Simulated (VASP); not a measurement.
# Ti2Cd (I4/mmm) in VASP: notebook

Runs on Ti2Cd. Level: LDA. Tasks: electric field gradients.

Everything below comes from runs of VASP 6.6.1. Logs are shortened: lines on timing, memory, paths and dates and some standing lists are left out, and cuts for length are marked.

**1. The cell of the first run**

It takes space group I4/mmm (No. 139, tetragonal). The conventional cell has a = 2.865 Å, b = 2.865 Å, c = 13.420 Å, α = 90.00°, β = 90.00°, γ = 90.00°. Ti (site symmetry 4mm) has 8 Ti at 2.84 to 2.87 Å and 4 Cd at 3.11 Å within 3.7 Å. Within 3.8 Å of Cd (site symmetry 4/mmm) lie 4 Cd at 2.87 Å and 8 Ti at 3.11 Å.

**2. Electric field gradients, LDA**

Contents of INCAR:

```
SYSTEM = Ti2Cd
PREC     = Accurate       ! precision mode
ENCUT    = 400            ! plane-wave cutoff, eV
EDIFF    = 1E-8           ! SCF threshold, eV
ISMEAR   = -1             ! smearing method
SIGMA    = 0.08           ! smearing width, eV
LREAL    = .FALSE.        ! projectors in reciprocal space
LASPH    = .TRUE.         ! aspherical terms in the spheres
NELM     = 120            ! most SCF steps
ALGO     = Normal         ! electronic algorithm
ISIF     = 2              ! what is computed and relaxed
LWAVE    = .FALSE.        ! write WAVECAR
LCHARG   = .FALSE.        ! write CHGCAR
LEFG     = .TRUE.       
NBANDS   = 25             ! bands
GGA_COMPAT= .FALSE.
```

Contents of KPOINTS:

```
Automatic mesh
0
G
  16 16 16
  0 0 0
```

Contents of POSCAR:

```
Ti2Cd
1.0
   -1.4325000000      1.4325000000      6.7100000000
    1.4325000000     -1.4325000000      6.7100000000
    1.4325000000      1.4325000000     -6.7100000000
Ti Cd
2 1
Direct
    0.3240000000      0.3240000000      0.0000000000
    0.6760000000      0.6760000000      0.0000000000
    0.0000000000      0.0000000000      0.0000000000
```

Potentials or basis: VASP PAW LDA potentials, release 64 (Ti_sv, Cd).

Run with:

```
> cat potpaw_LDA.64/Ti_sv/POTCAR potpaw_LDA.64/Cd/POTCAR > POTCAR
> mpirun -np 1 vasp_std > vasp.out
```

OUTCAR:

```text
SYSTEM = Ti2Cd
   PREC = Accurate
   ENCUT = 400
   EDIFF = 1E-8
   ISMEAR = -1
   LREAL = .FALSE.
   LASPH = .TRUE.
   NELM = 120
   ISIF = 2

 ion  position               nearest neighbor table
   1  0.324  0.324  0.000-   2 2.84   2 2.84   2 2.84   2 2.84   3 3.11   3 3.11   3 3.11   3 3.11

   2  0.676  0.676  0.000-   1 2.84   1 2.84   1 2.84   1 2.84   3 3.11   3 3.11   3 3.11   3 3.11

   3  0.000  0.000  0.000-   2 3.11   2 3.11   2 3.11   1 3.11   1 3.11   1 3.11   2 3.11   1 3.11

  LATTYP: Found a body centered tetragonal cell.
 ALAT       =     2.8650000000
 C/A-ratio  =     4.6841186736

  Lattice vectors:

 A1 = (  -1.4325000000,   1.4325000000,   6.7100000000)
 A2 = (   1.4325000000,  -1.4325000000,   6.7100000000)
 A3 = (   1.4325000000,   1.4325000000,  -6.7100000000)

Analysis of symmetry for initial positions (statically):
=====================================================================
 Subroutine PRICEL returns:
 Original cell was already a primitive cell.

 Routine SETGRP: Setting up the symmetry group for a
 body centered tetragonal supercell.

 Subroutine GETGRP returns: Found 16 space group operations
 (whereof 16 operations were pure point group operations)
 out of a pool of 16 trial point group operations.

The static configuration has the point symmetry D_4h.

Analysis of symmetry for dynamics (positions and initial velocities):
=====================================================================
 Subroutine PRICEL returns:
 Original cell was already a primitive cell.

 Routine SETGRP: Setting up the symmetry group for a
 body centered tetragonal supercell.

 Subroutine GETGRP returns: Found 16 space group operations
 (whereof 16 operations were pure point group operations)
 out of a pool of 16 trial point group operations.

The dynamic configuration has the point symmetry D_4h.

 Subroutine INISYM returns: Found 16 space group operations
 (whereof 16 operations are pure point group operations),
 and found     1 'primitive' translations

----------------------------------------------------------------------------------------

                                     Primitive cell

  volume of cell :      55.0772

  direct lattice vectors                    reciprocal lattice vectors
    -1.432500000  1.432500000  6.710000000     0.000000000  0.349040140  0.074515648
     1.432500000 -1.432500000  6.710000000     0.349040140  0.000000000  0.074515648
     1.432500000  1.432500000 -6.710000000     0.349040140  0.349040140  0.000000000

  length of vectors
     7.009152053  7.009152053  7.009152053     0.356905591  0.356905591  0.493617299

  position of ions in fractional coordinates (direct lattice)
     0.324000000  0.324000000  0.000000000
     0.676000000  0.676000000  0.000000000
     0.000000000  0.000000000  0.000000000

  ion indices of the primitive-cell ions
   primitive index   ion index
                 1           1
                 2           2
                 3           3

----------------------------------------------------------------------------------------

 KPOINTS: Automatic mesh

Automatic generation of k-mesh.
 Grid dimensions read from file:
 generate k-points for:   16   16   16

 Generating k-lattice:

  Cartesian coordinates                     Fractional coordinates (reciprocal lattice)
     0.000000000  0.021815009  0.004657228     0.062500000  0.000000000  0.000000000
     0.021815009  0.000000000  0.004657228     0.000000000  0.062500000  0.000000000
     0.021815009  0.021815009  0.000000000     0.000000000  0.000000000  0.062500000

  Length of vectors
     0.022306599  0.022306599  0.030851081

  Shift w.r.t. Gamma in fractional coordinates (k-lattice)
     0.000000000  0.000000000  0.000000000

 Subroutine IBZKPT returns following result:
 ===========================================

 Found    349 irreducible k-points:

 Following reciprocal coordinates:
            Coordinates               Weight
  0.000000  0.000000  0.000000      1.000000
  0.062500  0.000000 -0.000000      8.000000
  0.125000  0.000000 -0.000000      8.000000
  0.187500  0.000000 -0.000000      8.000000
  0.250000  0.000000 -0.000000      8.000000
  0.312500  0.000000  0.000000      8.000000
[... 16 lines left out ...]
 -0.125000  0.062500  0.000000     16.000000
 -0.062500  0.062500  0.000000      4.000000
 [... further k-points ...]
   k-points           NKPTS =    349   k-points in BZ     NKDIM =    349   number of bands    NBANDS=     25
   number of dos      NEDOS =    301   number of ions     NIONS =      3
   total plane-waves  NPLWV = 110592
   dimension x,y,z NGX =    48 NGY =   48 NGZ =   48
   dimension x,y,z NGXF=    96 NGYF=   96 NGZF=   96
   ions per type =               2   1
   NGX,Y,Z   is equivalent  to a cutoff of  11.38, 11.38, 11.38 a.u.
   NGXF,Y,Z  is equivalent  to a cutoff of  22.77, 22.77, 22.77 a.u.
 SYSTEM =  Ti2Cd
   PREC   = accura    normal or accurate (medium, high low for compatibility)
   ISTART =      0    job   : 0-new  1-cont  2-samecut
   ICHARG =      2    charge: 1-file 2-atom 10-const
   ISPIN  =      1    spin polarized calculation?
   LNONCOLLINEAR =      F non collinear calculations
   LSORBIT =      F    spin-orbit coupling
   LASPH  =      T    aspherical Exc in radial PAW
   ENCUT  =  400.0 eV  29.40 Ry    5.42 a.u.  11.43 11.43 11.43*2*pi/ulx,y,z
   NELM   =    120;   NELMIN=  2; NELMDL= -5     # of ELM steps
   EDIFF  = 0.1E-07   stopping-criterion for ELM
   LREAL  =      F    real-space projection
   EDIFFG = 0.1E-06   stopping-criterion for IOM
   NSW    =      0    number of steps for IOM
   IBRION =     -1    ionic relax: 0-MD 1-quasi-New 2-CG
   NFREE  =      0    steps in history (QN), initial steepest desc. (CG)
   ISIF   =      2    stress and relaxation
   ISYM   =      2    0-nonsym 1-usesym 2-fastsym
   POTIM  = 0.5000    time-step for ionic-motion
   TEBEG  =    0.0;   TEEND  =   0.0 temperature during run
   PSTRESS=    0.0 pullay stress
   NELECT =      36.0000    total number of electrons
   NUPDOWN=      -1.0000    fix difference up-down
   EMIN   =  10.00;   EMAX   =-10.00  energy-range for DOS
   EFERMI =   0.00;   METHOD = LEGACY
   ISMEAR =    -1;   SIGMA  =   0.08  broadening in eV -4-tet -1-fermi 0-gaus
   EFERMI_NEDOS =   21; number of points for ismear=-14 and -15
   IALGO  =     38    algorithm
   IMIX   =      4    mixing-type and parameters
     AMIX     =   0.40;   BMIX     =  1.00
     AMIX_MAG =   1.60;   BMIX_MAG =  1.00
  volume/ion in A,a.u.               =      18.36       123.89
  Fermi-wavevector in a.u.,A,eV,Ry     =   1.420752  2.684833 27.463869  2.018537
  Thomas-Fermi vector in A             =   2.541635
   LORBIT       =      0    0 simple, 1 ext, 2 COOP (PROOUT), +10 PAW based schemes
   GGA     = CA    functional components
   LHFCALC =     F    Hartree Fock is set to
   AEXX    =    0.0000 exact exchange contribution
   IVDW    =     0    specifies the selected vdW correction
   LEPSILON=     F    determine dielectric tensor
   LRPA    =     F    only Hartree local field effects (RPA)
 non-spin polarized calculation
  energy-cutoff  :      400.00
  volume of cell :       55.08
 maximum number of plane-waves:      1025
 NGX is ok and might be reduce to    48

 number of electron      36.0000004 magnetization

 Free energy of the ion-electron system (eV)
  ---------------------------------------------------
  ext. energy  EPLUGINS =         0.00000000
  ---------------------------------------------------
  free energy    TOTEN  =       -18.86520868 eV

  energy without entropy =      -18.81671970  energy(sigma->0) =      -18.84096419

 E-fermi :   6.0801     XC(G=0): -11.7519

 val. band max:        6.0786328012   @ k =  -0.1875   0.4375   0.1875
 cond. band min:       6.0811000866   @ k =  -0.1250   0.5000   0.1250
 fundamental gap:      0.0024672854
 Fermi energy:         6.0800702544

 k-point     1 :       0.0000    0.0000    0.0000
  band No.  band energies     occupation
      1     -50.0830      2.00000
      2     -49.9721      2.00000
      3     -26.8427      2.00000
      4     -26.5256      2.00000
      5     -26.5256      2.00000
      6     -26.4592      2.00000
[... 17 lines left out ...]
     24       8.8884      0.00000
     25       8.8884      0.00000

 k-point     2 :       0.0625    0.0000   -0.0000
  band No.  band energies     occupation
      1     -50.0798      2.00000
      2     -49.9710      2.00000
      3     -26.8398      2.00000
      4     -26.5531      2.00000
      5     -26.5228      2.00000
      6     -26.4483      2.00000
[... 17 lines left out ...]
     24       8.9469      0.00000
     25       8.9905      0.00000

 k-point     3 :       0.1250    0.0000   -0.0000
  band No.  band energies     occupation
      1     -50.0713      2.00000
      2     -49.9686      2.00000
      3     -26.8326      2.00000
      4     -26.6129      2.00000
      5     -26.5146      2.00000
      6     -26.4359      2.00000
[... 17 lines left out ...]
     24       9.0789      0.00000
     25       9.1036      0.00000

 k-point     4 :       0.1875    0.0000   -0.0000
  band No.  band energies     occupation
      1     -50.0578      2.00000
      2     -49.9651      2.00000
      3     -26.8261      2.00000
      4     -26.6881      2.00000
      5     -26.5017      2.00000
      6     -26.4888      2.00000
[... 17 lines left out ...]
     24       8.9590      0.00000
     25       9.2210      0.00000
[... 477 lines left out ...]
 k-point    22 :      -0.1875    0.0625    0.0000
  band No.  band energies     occupation
      1     -50.0552      2.00000
      2     -49.9639      2.00000
      3     -26.8231      2.00000
      4     -26.6846      2.00000
      5     -26.5267      2.00000
      6     -26.4895      2.00000
[... 17 lines left out ...]
     24       8.9464      0.00000
     25       8.9738      0.00000

 k-point    23 :      -0.1250    0.0625    0.0000
  band No.  band energies     occupation
      1     -50.0685      2.00000
      2     -49.9675      2.00000
      3     -26.8296      2.00000
      4     -26.6103      2.00000
      5     -26.5390      2.00000
      6     -26.4327      2.00000
[... 17 lines left out ...]
     24       8.8876      0.00000
     25       9.0934      0.00000

 k-point    24 :      -0.0625    0.0625    0.0000
  band No.  band energies     occupation
      1     -50.0768      2.00000
      2     -49.9700      2.00000
      3     -26.8369      2.00000
      4     -26.5573      2.00000
      5     -26.5417      2.00000
      6     -26.4389      2.00000
[... 17 lines left out ...]
     24       8.8587      0.00000
     25       9.1390      0.00000

 [... further k-points ...]
[... 5 lines left out ...]
  --------------------------------------------------------------------------------------
  -------------------------------------------------------------------------------------
  Total       -2.9549514     -2.9549514     -2.8920226      0.0000000     -0.0000000      0.0000000
  in kB      -85.9585649    -85.9585649    -84.1279848      0.0000000     -0.0000000      0.0000000
  external PRESSURE =     -85.3483715 kB  Pullay stress =       0.0000000 kB

 VOLUME and BASIS-vectors are now :
 -----------------------------------------------------------------------------
  energy-cutoff  :      400.00
  volume of cell :       55.08
      direct lattice vectors                 reciprocal lattice vectors
    -1.432500000  1.432500000  6.710000000     0.000000000  0.349040140  0.074515648
     1.432500000 -1.432500000  6.710000000     0.349040140  0.000000000  0.074515648
     1.432500000  1.432500000 -6.710000000     0.349040140  0.349040140  0.000000000

 POSITION                                       TOTAL-FORCE (eV/Angst)
 -----------------------------------------------------------------------------------
      0.00000      0.00000      4.34808        -0.000000     -0.000000     -0.255833
      0.00000      0.00000      9.07192         0.000000      0.000000      0.255833
      0.00000      0.00000      0.00000        -0.000000     -0.000000      0.000000
 -----------------------------------------------------------------------------------
    total drift:                                0.000000     -0.000000     -0.000000

  FREE ENERGIE OF THE ION-ELECTRON SYSTEM (eV)
  ---------------------------------------------------
  free  energy   TOTEN  =       -18.8652086756 eV

  energy  without entropy=      -18.8167197021  energy(sigma->0) =      -18.84096419

 Electric field gradients (V/A^2)
---------------------------------------------------------------------
 ion       V_xx      V_yy      V_zz      V_xy      V_xz      V_yz
---------------------------------------------------------------------
   1       1.271     1.271    -2.542    -0.000     0.000     0.000
   2       1.271     1.271    -2.542    -0.000     0.000     0.000
   3      46.058    46.058   -92.117    -0.002    -0.001    -0.001
---------------------------------------------------------------------

 Electric field gradients after diagonalization (V/A^2)
 (convention: |V_zz| > |V_xx| > |V_yy|)
----------------------------------------------------------------------
 ion       V_xx      V_yy      V_zz     asymmetry (V_yy - V_xx)/ V_zz
----------------------------------------------------------------------
   1       1.271     1.271    -2.542       0.000
   2       1.271     1.271    -2.542       0.000
   3      46.060    46.057   -92.117       0.000
----------------------------------------------------------------------

           NMR quadrupolar parameters

 Cq : quadrupolar parameter    Cq=e*Q*V_zz/h
 eta: asymmetry parameters     (V_yy - V_xx)/ V_zz
 Q  : nuclear electric quadrupole moment in mb (millibarn)
----------------------------------------------------------------------
 ion       Cq(MHz)       eta       Q (mb)
----------------------------------------------------------------------
   1      -0.006       0.000       1.000
   2      -0.006       0.000       1.000
   3      -0.223       0.000       1.000
----------------------------------------------------------------------
```

Wall time 26 min (1 thread of Oxide Virtual Turin-like, shared host); peak memory 0.45 GiB.

Results:

```
Free energy                             : -18.8652 eV
Pressure                                : -8.5 GPa
Largest force                           : 0.256 eV/Å
Band gap on the k mesh                  : zero (bands 18 and 19 overlap by 0.59 eV)
Largest electric field gradient by atom : Ti -2.5; Cd -92.1 V/Å²
```

Forces in eV/Å, atoms in the order of the input:
```
Ti   0.000  0.000 -0.256
Ti   0.000  0.000  0.256
Cd   0.000  0.000  0.000
```

Electric field gradients, principal values (V/Å²):
| atom | least | middle | greatest (by size) |
| --- | --- | --- | --- |
| 1 Ti | 1.271 | 1.271 | -2.542 |
| 2 Ti | 1.271 | 1.271 | -2.542 |
| 3 Cd | 46.057 | 46.060 | -92.117 |

Caveat: the cell stands under tension; without QUAD_EFG the Cq values of the log hold for a quadrupole moment of 1 mb, not for the nuclei.

[end of part 1 of 2]
